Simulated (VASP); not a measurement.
# Li5TaBr (P4/mmm) in VASP: further runs

Li5TaBr is run at these levels: PBE; tasks: single point.

All numbers are computed with VASP 6.6.1; they aren't measurements. Logs are shortened: lines on timing, memory, paths and dates and some standing lists are left out, and cuts for length are marked.

**1. The cell of the first run**

Symmetry: P4/mmm, No. 123, tetragonal system. Conventional cell: a = 3.954 Å, b = 3.954 Å, c = 6.330 Å, α = 90.00°, β = 90.00°, γ = 90.00°. Within 3.1 Å of Li (site symmetry 2mm) lie 2 Br at 2.33 Å and 7 Li at 2.46 to 2.80 Å and 2 Ta at 2.77 Å. Li (site symmetry 4/mmm) has 8 Li at 2.77 Å and 4 Ta at 2.80 Å within 3.6 Å. Ta (site symmetry 4/mmm) has 12 Li at 2.77 to 2.80 Å and 2 Br at 3.16 Å within 3.6 Å. Within 3.2 Å of Br (site symmetry 4/mmm) lie 8 Li at 2.33 Å and 2 Ta at 3.16 Å.

The cell was generated, and may not be a known phase.

**2. Single point, PBE**

Contents of INCAR:

```
SYSTEM = Li5TaBr
PREC = Accurate
ENCUT = 750
EDIFF = 1E-6
ISMEAR = 0
SIGMA = 0.1
LREAL = .False.
LASPH = .True.
NELM = 120
ALGO = Normal
ISIF = 2
LWAVE = .False.
LCHARG = .False.
GGA = PE
NBANDS = 26
GGA_COMPAT = .False.
```

Contents of KPOINTS:

```
Automatic mesh
0
Gamma
  4 4 4
  0 0 0
```

Contents of POSCAR:

```
Li5TaBr
1.0
    3.9543623200      0.0000000000      0.0000000000
    0.0000000000      3.9543623200      0.0000000000
    0.0000000000      0.0000000000      6.3295195700
Li Ta Br
5 1 1
Direct
    0.0000000000      0.5000000000      0.3054338100
    0.0000000000      0.5000000000      0.6945661900
    0.5000000000      0.0000000000      0.3054338100
    0.5000000000      0.0000000000      0.6945661900
    0.5000000000      0.5000000000      0.0000000000
    0.0000000000      0.0000000000      0.0000000000
    0.0000000000      0.0000000000      0.5000000000
```

Potentials or basis: VASP PAW PBE potentials, release 64 (Li_sv, Ta_pv, Br).

Command:

```bash
> cat potpaw_PBE.64/Li_sv/POTCAR potpaw_PBE.64/Ta_pv/POTCAR potpaw_PBE.64/Br/POTCAR > POTCAR
> mpirun -np 1 vasp_std > vasp.out
```

OUTCAR:

```text
SYSTEM = Li5TaBr
   PREC = Accurate
   ENCUT = 750
   EDIFF = 1E-6
   ISMEAR = 0
   LREAL = .False.
   LASPH = .True.
   NELM = 120
   ISIF = 2
   GGA = PE

 ion  position               nearest neighbor table
   1  0.000  0.500  0.305-   7 2.33   7 2.33   2 2.46   6 2.77   6 2.77
   2  0.000  0.500  0.695-   7 2.33   7 2.33   1 2.46   6 2.77   6 2.77
   3  0.500  0.000  0.305-   7 2.33   7 2.33   4 2.46   6 2.77   6 2.77
   4  0.500  0.000  0.695-   7 2.33   7 2.33   3 2.46   6 2.77   6 2.77
   5  0.500  0.500  0.000-   6 2.80   6 2.80   6 2.80   6 2.80
   6  0.000  0.000  0.000-   1 2.77   2 2.77   3 2.77   4 2.77   1 2.77   2 2.77   3 2.77   4 2.77
                             5 2.80   5 2.80   5 2.80   5 2.80   7 3.16   7 3.16
   7  0.000  0.000  0.500-   1 2.33   2 2.33   3 2.33   4 2.33   1 2.33   2 2.33   3 2.33   4 2.33
                             6 3.16   6 3.16

  LATTYP: Found a simple tetragonal cell.
 ALAT       =     3.9543623200
 C/A-ratio  =     1.6006422927

  Lattice vectors:

 A1 = (   3.9543623200,   0.0000000000,   0.0000000000)
 A2 = (   0.0000000000,   3.9543623200,   0.0000000000)
 A3 = (   0.0000000000,   0.0000000000,   6.3295195700)

Analysis of symmetry for initial positions (statically):
=====================================================================
 Subroutine PRICEL returns:
 Original cell was already a primitive cell.

 Routine SETGRP: Setting up the symmetry group for a
 simple tetragonal supercell.

 Subroutine GETGRP returns: Found 16 space group operations
 (whereof 16 operations were pure point group operations)
 out of a pool of 16 trial point group operations.

The static configuration has the point symmetry D_4h.

Analysis of symmetry for dynamics (positions and initial velocities):
=====================================================================
 Subroutine PRICEL returns:
 Original cell was already a primitive cell.

 Routine SETGRP: Setting up the symmetry group for a
 simple tetragonal supercell.

 Subroutine GETGRP returns: Found 16 space group operations
 (whereof 16 operations were pure point group operations)
 out of a pool of 16 trial point group operations.

The dynamic configuration has the point symmetry D_4h.

 Subroutine INISYM returns: Found 16 space group operations
 (whereof 16 operations are pure point group operations),
 and found     1 'primitive' translations

----------------------------------------------------------------------------------------

                                     Primitive cell

  volume of cell :      98.9746

  direct lattice vectors                    reciprocal lattice vectors
     3.954362320  0.000000000  0.000000000     0.252885274  0.000000000  0.000000000
     0.000000000  3.954362320  0.000000000     0.000000000  0.252885274  0.000000000
     0.000000000  0.000000000  6.329519570     0.000000000  0.000000000  0.157989874

  length of vectors
     3.954362320  3.954362320  6.329519570     0.252885274  0.252885274  0.157989874

  position of ions in fractional coordinates (direct lattice)
     0.000000000  0.500000000  0.305433810
     0.000000000  0.500000000  0.694566190
     0.500000000  0.000000000  0.305433810
     0.500000000  0.000000000  0.694566190
     0.500000000  0.500000000  0.000000000
     0.000000000  0.000000000  0.000000000
     0.000000000  0.000000000  0.500000000

  ion indices of the primitive-cell ions
   primitive index   ion index
                 1           1
                 2           2
                 3           3
                 4           4
                 5           5
                 6           6
                 7           7

----------------------------------------------------------------------------------------

 KPOINTS: Automatic mesh

Automatic generation of k-mesh.
 Grid dimensions read from file:
 generate k-points for:    4    4    4

 Generating k-lattice:

  Cartesian coordinates                     Fractional coordinates (reciprocal lattice)
     0.063221319  0.000000000  0.000000000     0.250000000  0.000000000  0.000000000
     0.000000000  0.063221319  0.000000000     0.000000000  0.250000000  0.000000000
     0.000000000  0.000000000  0.039497469     0.000000000  0.000000000  0.250000000

  Length of vectors
     0.063221319  0.063221319  0.039497469

  Shift w.r.t. Gamma in fractional coordinates (k-lattice)
     0.000000000  0.000000000  0.000000000

 Subroutine IBZKPT returns following result:
 ===========================================

 Found     18 irreducible k-points:

 Following reciprocal coordinates:
            Coordinates               Weight
  0.000000  0.000000  0.000000      1.000000
  0.250000  0.000000  0.000000      4.000000
  0.500000  0.000000  0.000000      2.000000
  0.250000  0.250000  0.000000      4.000000
  0.500000  0.250000  0.000000      4.000000
  0.500000  0.500000  0.000000      1.000000
[... 10 lines left out ...]
  0.500000  0.250000  0.500000      4.000000
  0.500000  0.500000  0.500000      1.000000
   k-points           NKPTS =     18   k-points in BZ     NKDIM =     18   number of bands    NBANDS=     26
   number of dos      NEDOS =    301   number of ions     NIONS =      7
   total plane-waves  NPLWV =  77760
   dimension x,y,z NGX =    36 NGY =   36 NGZ =   60
   dimension x,y,z NGXF=    72 NGYF=   72 NGZF=  120
   ions per type =               5   1   1
   NGX,Y,Z   is equivalent  to a cutoff of  15.13, 15.13, 15.76 a.u.
   NGXF,Y,Z  is equivalent  to a cutoff of  30.27, 30.27, 31.52 a.u.
 SYSTEM =  Li5TaBr
   PREC   = accura    normal or accurate (medium, high low for compatibility)
   ISTART =      0    job   : 0-new  1-cont  2-samecut
   ICHARG =      2    charge: 1-file 2-atom 10-const
   ISPIN  =      1    spin polarized calculation?
   LNONCOLLINEAR =      F non collinear calculations
   LSORBIT =      F    spin-orbit coupling
   LASPH  =      T    aspherical Exc in radial PAW
   ENCUT  =  750.0 eV  55.12 Ry    7.42 a.u.   8.83  8.83 14.13*2*pi/ulx,y,z
   NELM   =    120;   NELMIN=  2; NELMDL= -5     # of ELM steps
   EDIFF  = 0.1E-05   stopping-criterion for ELM
   LREAL  =      F    real-space projection
   EDIFFG = 0.1E-04   stopping-criterion for IOM
   NSW    =      0    number of steps for IOM
   IBRION =     -1    ionic relax: 0-MD 1-quasi-New 2-CG
   NFREE  =      0    steps in history (QN), initial steepest desc. (CG)
   ISIF   =      2    stress and relaxation
   ISYM   =      2    0-nonsym 1-usesym 2-fastsym
   POTIM  = 0.5000    time-step for ionic-motion
   TEBEG  =    0.0;   TEEND  =   0.0 temperature during run
   PSTRESS=    0.0 pullay stress
   NELECT =      33.0000    total number of electrons
   NUPDOWN=      -1.0000    fix difference up-down
   EMIN   =  10.00;   EMAX   =-10.00  energy-range for DOS
   EFERMI =   0.00;   METHOD = LEGACY
   ISMEAR =     0;   SIGMA  =   0.10  broadening in eV -4-tet -1-fermi 0-gaus
   EFERMI_NEDOS =   21; number of points for ismear=-14 and -15
   IALGO  =     38    algorithm
   IMIX   =      4    mixing-type and parameters
     AMIX     =   0.40;   BMIX     =  1.00
     AMIX_MAG =   1.60;   BMIX_MAG =  1.00
  volume/ion in A,a.u.               =      14.14        95.42
  Fermi-wavevector in a.u.,A,eV,Ry     =   1.135198  2.145213 17.533479  1.288674
  Thomas-Fermi vector in A             =   2.271903
   LORBIT       =      0    0 simple, 1 ext, 2 COOP (PROOUT), +10 PAW based schemes
   GGA     = PE    functional components
   LHFCALC =     F    Hartree Fock is set to
   AEXX    =    0.0000 exact exchange contribution
   IVDW    =     0    specifies the selected vdW correction
   LEPSILON=     F    determine dielectric tensor
   LRPA    =     F    only Hartree local field effects (RPA)
 non-spin polarized calculation
 Gauss-broadening in eV      SIGMA  =   0.10
  energy-cutoff  :      750.00
  volume of cell :       98.97
 maximum number of plane-waves:      4652
 NGX is ok and might be reduce to    36

 number of electron      32.9999991 magnetization

 Free energy of the ion-electron system (eV)
  ---------------------------------------------------
  ext. energy  EPLUGINS =         0.00000000
  ---------------------------------------------------
  free energy    TOTEN  =       -20.07416745 eV

  energy without entropy =      -20.03025313  energy(sigma->0) =      -20.05221029

 E-fermi :   4.4144     XC(G=0):  -9.5826

 val. band max:        4.4075547231   @ k =   0.5000   0.5000   0.2500
 cond. band min:       4.4226644575   @ k =   0.5000   0.2500   0.0000
 fundamental gap:      0.0151097345
 Fermi energy:         4.4143618764

 k-point     1 :       0.0000    0.0000    0.0000
  band No.  band energies     occupation
      1     -42.2779      2.00000
      2     -42.2405      2.00000
      3     -42.2358      2.00000
      4     -42.2035      2.00000
      5     -40.2237      2.00000
      6     -30.1004      2.00000
[... 18 lines left out ...]
     25       9.8676      0.00000
     26      12.0118      0.00000

 k-point     2 :       0.2500    0.0000    0.0000
  band No.  band energies     occupation
      1     -42.2715      2.00000
      2     -42.2417      2.00000
      3     -42.2348      2.00000
      4     -42.2087      2.00000
      5     -40.2238      2.00000
      6     -30.0999      2.00000
[... 18 lines left out ...]
     25      10.0681      0.00000
     26      10.4113      0.00000

 k-point     3 :       0.5000    0.0000    0.0000
  band No.  band energies     occupation
      1     -42.2565      2.00000
      2     -42.2562      2.00000
      3     -42.2218      2.00000
      4     -42.2211      2.00000
      5     -40.2239      2.00000
      6     -30.0994      2.00000
[... 398 lines left out ...]
 k-point    17 :       0.5000    0.2500    0.5000
  band No.  band energies     occupation
      1     -42.2560      2.00000
      2     -42.2556      2.00000
      3     -42.2215      2.00000
      4     -42.2214      2.00000
      5     -40.2236      2.00000
      6     -30.0992      2.00000
[... 18 lines left out ...]
     25      10.2641      0.00000
     26      10.6379      0.00000

 k-point    18 :       0.5000    0.5000    0.5000
  band No.  band energies     occupation
      1     -42.2554      2.00000
      2     -42.2554      2.00000
      3     -42.2213      2.00000
      4     -42.2213      2.00000
      5     -40.2233      2.00000
      6     -30.0988      2.00000
[... 18 lines left out ...]
     25      10.2800      0.00000
     26      10.2800      0.00000

------------------------ aborting loop because EDIFF is reached ----------------------------------------

  FORCE on cell =-STRESS in cart. coord.  units (eV):
  Direction    XX          YY          ZZ          XY          YZ          ZX
  --------------------------------------------------------------------------------------
  -------------------------------------------------------------------------------------
  Total        5.8634496      5.8634496      9.8631246      0.0000000     -0.0000000      0.0000000
  in kB       94.9161495     94.9161495    159.6619532      0.0000000     -0.0000000      0.0000000
  external PRESSURE =     116.4980840 kB  Pullay stress =       0.0000000 kB

 VOLUME and BASIS-vectors are now :
 -----------------------------------------------------------------------------
  energy-cutoff  :      750.00
  volume of cell :       98.97
      direct lattice vectors                 reciprocal lattice vectors
     3.954362320  0.000000000  0.000000000     0.252885274  0.000000000  0.000000000
     0.000000000  3.954362320  0.000000000     0.000000000  0.252885274  0.000000000
     0.000000000  0.000000000  6.329519570     0.000000000  0.000000000  0.157989874

 POSITION                                       TOTAL-FORCE (eV/Angst)
 -----------------------------------------------------------------------------------
      0.00000      1.97718      1.93325         0.000000      0.000000     -0.717080
      0.00000      1.97718      4.39627         0.000000     -0.000000      0.717080
      1.97718      0.00000      1.93325        -0.000000     -0.000000     -0.717080
      1.97718      0.00000      4.39627         0.000000     -0.000000      0.717080
      1.97718      1.97718      0.00000         0.000000     -0.000000      0.000000
      0.00000      0.00000      0.00000         0.000000     -0.000000      0.000000
      0.00000      0.00000      3.16476         0.000000     -0.000000      0.000000
 -----------------------------------------------------------------------------------
    total drift:                                0.000000      0.000000      0.000000

  FREE ENERGIE OF THE ION-ELECTRON SYSTEM (eV)
  ---------------------------------------------------
  free  energy   TOTEN  =       -20.0741674502 eV

  energy  without entropy=      -20.0302531293  energy(sigma->0) =      -20.05221029
```

It took 91 s on 1 thread of Intel Xeon 8481C, shared host; peak memory 0.3 GiB.

Results:

```yaml
Free_energy: -20.0742 eV
Pressure: 11.6 GPa
Largest_force: 0.717 eV/Å
Band_gap_on_the_k_mesh: zero (an odd number of electrons rules out a gap without spin polarisation)
```

Forces in eV/Å, atoms in the order of the input:
```
Li   0.000  0.000 -0.717
Li   0.000  0.000  0.717
Li   0.000  0.000 -0.717
Li   0.000  0.000  0.717
Li   0.000  0.000  0.000
Ta   0.000  0.000  0.000
Br   0.000  0.000  0.000
```

Caveat: the k points lie up to 0.40 Å⁻¹ apart, too coarse for converged energies and pressures of a metal; spin-orbit coupling is left out, which moves the levels of the heavy elements.

**3. Single point, PBE, collinear spin**

Contents of INCAR:

```
SYSTEM = Li5TaBr
  PREC = Accurate
  ENCUT = 750
  EDIFF = 1E-6
  ISMEAR = 0
  SIGMA = 0.1
  LREAL = .False.
  LASPH = .True.
  NELM = 200
  ALGO = Normal
  ISIF = 2
  LWAVE = .False.
  LCHARG = .False.
  ISPIN = 2
  MAGMOM = 0 0 0 0 0 1 0
  LORBIT = 11
  LMAXMIX = 4
  GGA = PE
  NBANDS = 30
  GGA_COMPAT = .False.
```

KPOINTS is that of step 2.

POSCAR is that of step 2.

Potentials or basis: VASP PAW PBE potentials, release 64 (Li_sv, Ta_pv, Br).

Command:

```bash
> cat potpaw_PBE.64/Li_sv/POTCAR potpaw_PBE.64/Ta_pv/POTCAR potpaw_PBE.64/Br/POTCAR > POTCAR
> mpirun -np 1 vasp_std > vasp.out
```

It took 5 min on 1 thread of Intel Xeon 8481C, shared host; peak memory 0.41 GiB.

It converged, with:

* Free energy: -20.1818 eV
* Pressure: 12.6 GPa
* Largest force: 0.794 eV/Å
* Net moment: 2.31 μB per cell
* Site moments: Li +0.01, +0.02 (each value once); Ta +1.28; Br +0.01 μB
* Valence electrons inside the program's atomic spheres: Li 2.14; Ta 8.73; Br 5.03

Forces in eV/Å, atoms in the order of the input:
```
Li   0.000  0.000 -0.794
Li   0.000  0.000  0.794
Li   0.000  0.000 -0.794
Li   0.000  0.000  0.794
Li   0.000  0.000  0.000
Ta   0.000  0.000  0.000
Br   0.000  0.000  0.000
```

Stress tensor (GPa, compression positive):
```
10.16  0.00  0.00
 0.00 10.16  0.00
 0.00  0.00 17.46
```

Levels at points of the mesh, in eV from the Fermi level:
Spin up:
| k point | band 15 | band 16 | band 17 | band 18 | band 19 | band 20 | band 21 | band 22 |
| --- | --- | --- | --- | --- | --- | --- | --- | --- |
| (0.00, 0.00, 0.00) | -1.04 | -0.86 | -0.86 | -0.36 | 0.39 | 0.98 | 2.40 | 3.02 |
| (0.50, 0.00, 0.00) | -1.53 | -1.01 | -0.56 | -0.49 | 1.68 | 2.13 | 2.74 | 3.10 |
| (0.50, 0.50, 0.00) | -1.30 | -1.30 | -0.37 | -0.37 | -0.03 | 0.65 | 1.60 | 1.96 |
| (0.00, 0.00, 0.50) | -1.20 | -0.05 | -0.05 | 0.03 | 0.97 | 0.98 | 1.49 | 1.49 |
| (0.50, 0.00, 0.50) | -1.83 | -0.48 | 0.17 | 0.72 | 1.00 | 1.73 | 2.00 | 2.11 |
| (0.50, 0.50, 0.50) | -1.03 | -1.03 | -0.53 | -0.53 | 0.78 | 1.65 | 1.67 | 1.97 |
Spin down:
| k point | band 12 | band 13 | band 14 | band 15 | band 16 | band 17 | band 18 | band 19 |
| --- | --- | --- | --- | --- | --- | --- | --- | --- |
| (0.00, 0.00, 0.00) | -7.22 | -4.39 | -0.71 | -0.61 | 0.16 | 0.16 | 0.51 | 0.57 |
| (0.50, 0.00, 0.00) | -6.99 | -3.06 | -1.62 | -1.21 | 0.21 | 0.32 | 0.64 | 2.07 |
| (0.50, 0.50, 0.00) | -7.58 | -2.68 | -0.79 | -0.24 | -0.24 | 0.21 | 0.21 | 0.50 |
| (0.00, 0.00, 0.50) | -7.25 | -3.62 | -1.39 | -0.59 | 0.41 | 1.13 | 1.13 | 1.93 |
| (0.50, 0.00, 0.50) | -7.01 | -2.44 | -1.51 | -1.15 | 0.46 | 1.42 | 1.52 | 2.10 |
| (0.50, 0.50, 0.50) | -7.92 | -2.26 | -1.39 | 0.04 | 0.04 | 0.07 | 0.07 | 1.89 |

Caveat: the k points lie up to 0.40 Å⁻¹ apart; spin-orbit coupling is left out, which moves the levels of the heavy elements.

The gap in the log of VASP goes by the Fermi energy; the results here count the filled bands.